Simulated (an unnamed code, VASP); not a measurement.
**Ge2Sb2Te5: VASP beside the unnamed code**

Contents of INCAR:

```
PREC = Accurate
ENCUT = 520
EDIFF = 1E-6
ISMEAR = 0
SIGMA = 0.03
LREAL = F
LASPH = T
NELM = 60
ALGO = Normal
ISIF = 2
LWAVE = F
LCHARG = T
GGA = PE
LELF = T
LVHAR = T
NBANDS = 44
```

KPOINTS

```
Automatic mesh
0
Gamma
  12 12 2
```

Contents of POSCAR:

```
Ge2Sb2Te5
1.0
    4.3894916798      0.0000000000      0.0000000000
   -2.1947458399      3.8014113044      0.0000000000
    0.0000000000      0.0000000000     19.8001190691
Ge Sb Te
2 2 5
Direct
    0.0000000000      0.0000000000      0.3313200918
    0.0000000000      0.0000000000      0.6686799082
    0.3333333333      0.6666666667      0.1120971408
    0.6666666667      0.3333333333      0.8879028592
    0.0000000000      0.0000000000      0.0000000000
    0.3333333333      0.6666666667      0.7914345914
    0.6666666667      0.3333333333      0.2085654086
    0.3333333333      0.6666666667      0.4096023866
    0.6666666667      0.3333333333      0.5903976134
```

Input for the unnamed code:

```yaml
crystal:
  lattice:
    - [4.3894916798, 0.0, 0.0]
    - [-2.1947458399, 3.8014113044, 0.0]
    - [0.0, 0.0, 19.8001190691]
  atoms:
    - { symbol: Ge, position: [0.0, 0.0, 0.3313200918] }
    - { symbol: Ge, position: [0.0, 0.0, 0.6686799082] }
    - { symbol: Sb, position: [0.3333333333, 0.6666666667, 0.1120971408] }
    - { symbol: Sb, position: [0.6666666667, 0.3333333333, 0.8879028592] }
    - { symbol: Te, position: [0.0, 0.0, 0.0] }
    - { symbol: Te, position: [0.3333333333, 0.6666666667, 0.7914345914] }
    - { symbol: Te, position: [0.6666666667, 0.3333333333, 0.2085654086] }
    - { symbol: Te, position: [0.3333333333, 0.6666666667, 0.4096023866] }
    - { symbol: Te, position: [0.6666666667, 0.3333333333, 0.5903976134] }
basis:
  ecutwfc: 420
kpoints:
  mp_grid: { grid: [12, 12, 2] }
hamiltonian:
  xc: pbe
scf:
  occupations: { method: gaussian, width: 0.03 }
output:
  forces: true
  stress: true
  eigenvalues: true
```

Alike in both runs: task single point; functional PBE; k mesh 12 × 12 × 2; occupations gaussian, width 0.03 eV; no spin polarisation.

|  | VASP | unnamed code |
| --- | --- | --- |
| version | VASP 6.6.1 | unnamed code |
| potentials or method | VASP PAW PBE potentials, release 64 (Ge_d, Sb, Te) | scalar-relativistic, plane waves, PAW |
| plane-wave cutoff (eV) | 520 | 420 |
| valence electrons in the cell | 68 | 138 |

The unnamed code gave:

- gap on the k mesh at the Fermi level (eV): 0.05
- least direct gap on the mesh (eV): 0.08
- pressure (GPa): -4.8
- traceless stress, the component that is largest in VASP (GPa): -1.07
- rms of the force components (eV/Å): 0.410

Question: What did VASP give for the same quantities?

Answer: gap on the k mesh at the Fermi level (eV): 0.05; least direct gap on the mesh (eV): 0.08; pressure (GPa): -4.8; traceless stress, the component that is largest in VASP (GPa): -1.06; rms of the force components (eV/Å): 0.406.

Atom by atom the forces differ by 0.005 eV/Å (rms over components). The functional is the same, so the differences come from potentials, cutoffs and numerics. VASP's potentials hold 68 valence electrons a cell and the unnamed code's 138, so a difference there can come from the potentials and not from the codes.

Spin-orbit coupling is off throughout.

Time and hardware:

- unnamed code: 14 s of wall time on 2 threads of an Intel Xeon 6975P-C (Granite Rapids), started by `dft run input.yaml --threads 2 --pin off --max-ram 4096MiB --backend cpu --events-out ev --progress --plain --runs-dir out`.

Each run was timed once on a shared host, so it is rough. A run may also have computed things that aren't shown. The unnamed code was a development build. These times show the scale of the cost.
